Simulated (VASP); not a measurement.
# TaN (P1) in VASP: single point with PBEsol

Aim: the single point of TaN with PBEsol.

Program: VASP 6.6.1. These are calculated values, not measurements. Logs are shortened: lines on timing, memory, paths and dates and some standing lists are left out, and cuts for length are marked.

**1. The cell of the first run**

The typed cell holds 4 atoms: a = 3.422 Å, b = 2.989 Å, c = 4.080 Å, α = 88.41°, β = 95.46°, γ = 85.23°.

**2. Single point, PBEsol**

Input file INCAR:

```
PREC = Accurate ; ENCUT = 600
EDIFF = 1E-6 ; ISMEAR = 0
SIGMA = 0.15 ; LREAL = F
LASPH = T ; NELM = 120
ALGO = Normal ; ISIF = 2
LWAVE = F ; LCHARG = F
GGA = PS ; NBANDS = 24
GGA_COMPAT = F
```

Input file KPOINTS:

```
Automatic mesh
0
Gamma
  12 12 8
```

Input file POSCAR:

```
TaN
1.0
   -0.1502496243     -2.3204982489     -2.5099302608
    0.0442924196      2.0166300147     -2.2060620266
    4.0739476801      0.1945420439      0.1059572046
Ta N
2 2
Direct
    0.5014487423      0.4983765513      0.0037173321
    0.0012527528     -0.0027398965      0.4988175807
    0.5026479246      0.5004084937      0.4994235692
   -0.0053494197      0.0039548516     -0.0019584820
```

Potentials or basis: VASP PAW PBE potentials, release 64 (Ta_pv, N).

Launch:

```sh
$ cat potpaw_PBE.64/Ta_pv/POTCAR potpaw_PBE.64/N/POTCAR > POTCAR
$ mpirun -np 1 vasp_std > vasp.out
```

OUTCAR:

```text
PREC = Accurate
   ENCUT = 600
   EDIFF = 1E-6
   ISMEAR = 0
   LREAL = F
   LASPH = T
   NELM = 120
   ISIF = 2
   GGA = PS

 ion  position               nearest neighbor table
   1  0.501  0.498  0.004-   3 2.02   3 2.06   4 2.15   4 2.20   4 2.36   4 2.37   2 2.83   2 2.85
                             2 3.03   2 3.06   2 3.10   2 3.13   2 3.19   2 3.21
   2  0.001  0.997  0.499-   4 2.04   4 2.04   3 2.17   3 2.18   3 2.35   3 2.37   1 2.83   1 2.85
                             1 3.03   1 3.06   1 3.10   1 3.13   1 3.19   1 3.21
   3  0.503  0.500  0.499-   1 2.02   1 2.06   2 2.17   2 2.18   2 2.35   2 2.37
   4  0.995  0.004  0.998-   2 2.04   2 2.04   1 2.15   1 2.20   1 2.36   1 2.37

  LATTYP: Found a triclinic cell.
 ALAT       =     6.6366879830
 B/A-ratio  =     1.1046223765
 C/A-ratio  =     0.8556837952
 COS(alpha) =     0.0123376590
 COS(beta)  =     0.6637985768
 COS(gamma) =     0.7409033449

  Lattice vectors:

 A1 = (   0.2388344635,   6.3537582783,  -1.9021937924)
 A2 = (   4.1625325193,   4.2278020733,  -4.3061668486)
 A3 = (  -3.8794056362,   4.1425862197,   0.1979110296)

Analysis of symmetry for initial positions (statically):
=====================================================================
 Subroutine PRICEL returns:
 Original cell was already a primitive cell.

 Routine SETGRP: Setting up the symmetry group for a
 triclinic supercell.

 Subroutine GETGRP returns: Found  1 space group operations
 (whereof  1 operations were pure point group operations)
 out of a pool of  2 trial point group operations.

The static configuration has the point symmetry C_1 .

Analysis of symmetry for dynamics (positions and initial velocities):
=====================================================================
 Subroutine PRICEL returns:
 Original cell was already a primitive cell.

 Routine SETGRP: Setting up the symmetry group for a
 triclinic supercell.

 Subroutine GETGRP returns: Found  1 space group operations
 (whereof  1 operations were pure point group operations)
 out of a pool of  2 trial point group operations.

The dynamic configuration has the point symmetry C_1 .

 Subroutine INISYM returns: Found  1 space group operations
 (whereof  1 operations are pure point group operations),
 and found     1 'primitive' translations

----------------------------------------------------------------------------------------

                                     Primitive cell

  volume of cell :      41.3686

  direct lattice vectors                    reciprocal lattice vectors
    -0.150249624 -2.320498249 -2.509930261     0.015539532 -0.217364861 -0.198387994
     0.044292420  2.016630015 -2.206062027    -0.005859846  0.246791308 -0.227814441
     4.073947680  0.194542044  0.105957205     0.246098977 -0.010699689 -0.004839843

  length of vectors
     3.421554762  2.989225334  4.079966083     0.294697737  0.335916220  0.246379004

  position of ions in fractional coordinates (direct lattice)
     0.501448742  0.498376551  0.003717332
     0.001252753  0.997260103  0.498817581
     0.502647925  0.500408494  0.499423569
     0.994650580  0.003954852  0.998041518

  ion indices of the primitive-cell ions
   primitive index   ion index
                 1           1
                 2           2
                 3           3
                 4           4

----------------------------------------------------------------------------------------

 KPOINTS: Automatic mesh

Automatic generation of k-mesh.
 Grid dimensions read from file:
 generate k-points for:   12   12    8

 Generating k-lattice:

  Cartesian coordinates                     Fractional coordinates (reciprocal lattice)
     0.001294961 -0.018113738 -0.016532333     0.083333333  0.000000000 -0.000000000
    -0.000488320  0.020565942 -0.018984537     0.000000000  0.083333333 -0.000000000
     0.030762372 -0.001337461 -0.000604980    -0.000000000  0.000000000  0.125000000

  Length of vectors
     0.024558145  0.027993018  0.030797376

  Shift w.r.t. Gamma in fractional coordinates (k-lattice)
     0.000000000  0.000000000  0.000000000

 Subroutine IBZKPT returns following result:
 ===========================================

 Found    580 irreducible k-points:

 Following reciprocal coordinates:
            Coordinates               Weight
  0.000000  0.000000  0.000000      1.000000
  0.083333  0.000000  0.000000      2.000000
  0.166667  0.000000  0.000000      2.000000
  0.250000  0.000000 -0.000000      2.000000
  0.333333  0.000000 -0.000000      2.000000
  0.416667  0.000000  0.000000      2.000000
[... 16 lines left out ...]
  0.250000  0.166667  0.000000      2.000000
  0.333333  0.166667 -0.000000      2.000000
 [... further k-points ...]
   k-points           NKPTS =    580   k-points in BZ     NKDIM =    580   number of bands    NBANDS=     24
   number of dos      NEDOS =    301   number of ions     NIONS =      4
   total plane-waves  NPLWV =  24192
   dimension x,y,z NGX =    28 NGY =   24 NGZ =   36
   dimension x,y,z NGXF=    56 NGYF=   48 NGZF=   72
   ions per type =               2   2
   NGX,Y,Z   is equivalent  to a cutoff of  13.60, 13.35, 14.67 a.u.
   NGXF,Y,Z  is equivalent  to a cutoff of  27.21, 26.70, 29.34 a.u.
 SYSTEM =  unknown system
   PREC   = accura    normal or accurate (medium, high low for compatibility)
   ISTART =      0    job   : 0-new  1-cont  2-samecut
   ICHARG =      2    charge: 1-file 2-atom 10-const
   ISPIN  =      1    spin polarized calculation?
   LNONCOLLINEAR =      F non collinear calculations
   LSORBIT =      F    spin-orbit coupling
   LASPH  =      T    aspherical Exc in radial PAW
   ENCUT  =  600.0 eV  44.10 Ry    6.64 a.u.   6.83  5.97  8.15*2*pi/ulx,y,z
   NELM   =    120;   NELMIN=  2; NELMDL= -5     # of ELM steps
   EDIFF  = 0.1E-05   stopping-criterion for ELM
   LREAL  =      F    real-space projection
   EDIFFG = 0.1E-04   stopping-criterion for IOM
   NSW    =      0    number of steps for IOM
   IBRION =     -1    ionic relax: 0-MD 1-quasi-New 2-CG
   NFREE  =      0    steps in history (QN), initial steepest desc. (CG)
   ISIF   =      2    stress and relaxation
   ISYM   =      2    0-nonsym 1-usesym 2-fastsym
   POTIM  = 0.5000    time-step for ionic-motion
   TEBEG  =    0.0;   TEEND  =   0.0 temperature during run
   PSTRESS=    0.0 pullay stress
   NELECT =      32.0000    total number of electrons
   NUPDOWN=      -1.0000    fix difference up-down
   EMIN   =  10.00;   EMAX   =-10.00  energy-range for DOS
   EFERMI =   0.00;   METHOD = LEGACY
   ISMEAR =     0;   SIGMA  =   0.15  broadening in eV -4-tet -1-fermi 0-gaus
   EFERMI_NEDOS =   21; number of points for ismear=-14 and -15
   IALGO  =     38    algorithm
   IMIX   =      4    mixing-type and parameters
     AMIX     =   0.40;   BMIX     =  1.00
     AMIX_MAG =   1.60;   BMIX_MAG =  1.00
  volume/ion in A,a.u.               =      10.34        69.79
  Fermi-wavevector in a.u.,A,eV,Ry     =   1.502800  2.839881 30.727521  2.258409
  Thomas-Fermi vector in A             =   2.613994
   LORBIT       =      0    0 simple, 1 ext, 2 COOP (PROOUT), +10 PAW based schemes
   GGA     = PS    functional components
   LHFCALC =     F    Hartree Fock is set to
   AEXX    =    0.0000 exact exchange contribution
   IVDW    =     0    specifies the selected vdW correction
   LEPSILON=     F    determine dielectric tensor
   LRPA    =     F    only Hartree local field effects (RPA)
 non-spin polarized calculation
 Gauss-broadening in eV      SIGMA  =   0.15
  energy-cutoff  :      600.00
  volume of cell :       41.37
 maximum number of plane-waves:      1401
   NGX = 13   NGY = 11   NGZ = 17

 number of electron      32.0000000 magnetization

 Free energy of the ion-electron system (eV)
  ---------------------------------------------------
  ext. energy  EPLUGINS =         0.00000000
  ---------------------------------------------------
  free energy    TOTEN  =       -45.44029952 eV

  energy without entropy =      -45.41924170  energy(sigma->0) =      -45.42977061

 E-fermi :   9.3833     XC(G=0): -13.7157

 val. band max:        9.3831196652   @ k =   0.5000   0.0000  -0.0000
 cond. band min:       9.3848519505   @ k =   0.5000   0.1667   0.2500
 fundamental gap:      0.0017322852
 Fermi energy:         9.3832738050

 k-point     1 :       0.0000    0.0000    0.0000
  band No.  band energies     occupation
      1     -26.8844      2.00000
      2     -26.4960      2.00000
      3     -26.1507      2.00000
      4     -26.1204      2.00000
      5     -25.8863      2.00000
      6     -25.7414      2.00000
[... 16 lines left out ...]
     23      13.5563      0.00000
     24      13.7542      0.00000

 k-point     2 :       0.0833    0.0000    0.0000
  band No.  band energies     occupation
      1     -26.8687      2.00000
      2     -26.5017      2.00000
      3     -26.1671      2.00000
      4     -26.1146      2.00000
      5     -25.9007      2.00000
      6     -25.7547      2.00000
[... 16 lines left out ...]
     23      13.5428      0.00000
     24      13.8458      0.00000

 k-point     3 :       0.1667    0.0000    0.0000
  band No.  band energies     occupation
      1     -26.8228      2.00000
      2     -26.5157      2.00000
      3     -26.2138      2.00000
      4     -26.0974      2.00000
      5     -25.9475      2.00000
      6     -25.7865      2.00000
[... 16 lines left out ...]
     23      13.3951      0.00000
     24      14.1479      0.00000
[... 514 lines left out ...]
 k-point    23 :       0.2500    0.1667    0.0000
  band No.  band energies     occupation
      1     -26.7869      2.00000
      2     -26.5103      2.00000
      3     -26.3042      2.00000
      4     -26.1474      2.00000
      5     -26.1096      2.00000
      6     -25.8338      2.00000
[... 16 lines left out ...]
     23      14.6484      0.00000
     24      14.7532      0.00000

 k-point    24 :       0.3333    0.1667   -0.0000
  band No.  band energies     occupation
      1     -26.7382      2.00000
      2     -26.5086      2.00000
      3     -26.3852      2.00000
      4     -26.1674      2.00000
      5     -26.1023      2.00000
      6     -25.8808      2.00000
[... 16 lines left out ...]
     23      14.5854      0.00000
     24      15.3037      0.00000

 [... further k-points ...]

------------------------ aborting loop because EDIFF is reached ----------------------------------------

  FORCE on cell =-STRESS in cart. coord.  units (eV):
  Direction    XX          YY          ZZ          XY          YZ          ZX
  --------------------------------------------------------------------------------------
  -------------------------------------------------------------------------------------
  Total       16.4862747      3.7068659     -4.3986931     -2.1574391     -0.4469708     -0.0433737
  in kB      638.5024429    143.5644484   -170.3584557    -83.5561813    -17.3108823     -1.6798339
  external PRESSURE =     203.9028119 kB  Pullay stress =       0.0000000 kB

 VOLUME and BASIS-vectors are now :
 -----------------------------------------------------------------------------
  energy-cutoff  :      600.00
  volume of cell :       41.37
      direct lattice vectors                 reciprocal lattice vectors
    -0.150249624 -2.320498249 -2.509930261     0.015539532 -0.217364861 -0.198387994
     0.044292420  2.016630015 -2.206062027    -0.005859846  0.246791308 -0.227814441
     4.073947680  0.194542044  0.105957205     0.246098977 -0.010699689 -0.004839843

 POSITION                                       TOTAL-FORCE (eV/Angst)
 -----------------------------------------------------------------------------------
     -0.03812     -0.15785     -2.35766        -0.535732      0.314333      0.061701
      2.07614      2.10524     -2.15031         0.149878     -0.055620     -0.055198
      1.98127     -0.06010     -2.31263         0.354509      0.051137      0.032911
      3.91670     -2.10595     -2.39948         0.031344     -0.309849     -0.039413
 -----------------------------------------------------------------------------------
    total drift:                                0.000079     -0.000025      0.000128

  FREE ENERGIE OF THE ION-ELECTRON SYSTEM (eV)
  ---------------------------------------------------
  free  energy   TOTEN  =       -45.4402995224 eV

  energy  without entropy=      -45.4192416997  energy(sigma->0) =      -45.42977061
```

Run time: 9 min. Hardware: 1 thread of Oxide Virtual Turin-like, shared host; peak memory 0.61 GiB.

Results:

- Free energy: -45.4403 eV
- Pressure: 20.4 GPa
- Largest force: 0.624 eV/Å
- Band gap on the k mesh: zero (bands 16 and 17 overlap by 3.47 eV)

Forces in eV/Å, atoms in the order of the input:
```
Ta  -0.536  0.314  0.062
Ta   0.150 -0.056 -0.055
N    0.355  0.051  0.033
N    0.031 -0.310 -0.039
```

Levels at points of the mesh, in eV from the Fermi level:
```csv
k point,band 12,band 13,band 14,band 15,band 16,band 17,band 18,band 19,band 20,band 21
"(0.00, 0.00, 0.00)",-4.08,-4.04,-3.69,-3.31,-2.90,-2.22,-0.89,-0.33,1.12,2.22
"(0.50, 0.00, 0.00)",-5.99,-5.78,-5.64,0.00,0.01,0.54,0.57,1.15,1.28,4.61
"(0.00, 0.50, 0.00)",-7.59,-5.51,-5.43,-0.63,-0.59,0.26,0.41,3.58,3.61,5.06
"(0.50, 0.50, 0.00)",-5.28,-4.55,-4.32,-3.87,-3.43,0.62,1.81,3.04,3.31,4.26
"(0.00, 0.00, 0.50)",-5.74,-4.73,-4.68,-3.92,-3.75,0.22,0.35,1.78,1.88,2.93
"(0.50, 0.00, 0.50)",-7.00,-6.80,-6.40,-0.56,0.78,1.77,2.89,3.40,4.30,4.65
"(0.00, 0.50, 0.50)",-8.45,-7.60,-6.92,0.94,1.18,3.27,3.53,3.84,3.91,4.17
"(0.50, 0.50, 0.50)",-7.49,-6.58,-6.52,0.97,0.99,1.32,1.36,2.03,2.21,3.39
```

Caveat: the stress differs along the axes, from -17 to 64 GPa; the PAW data sets were made with another functional, which shifts forces and pressure a little; spin-orbit coupling is left out, which moves the levels of the heavy elements.
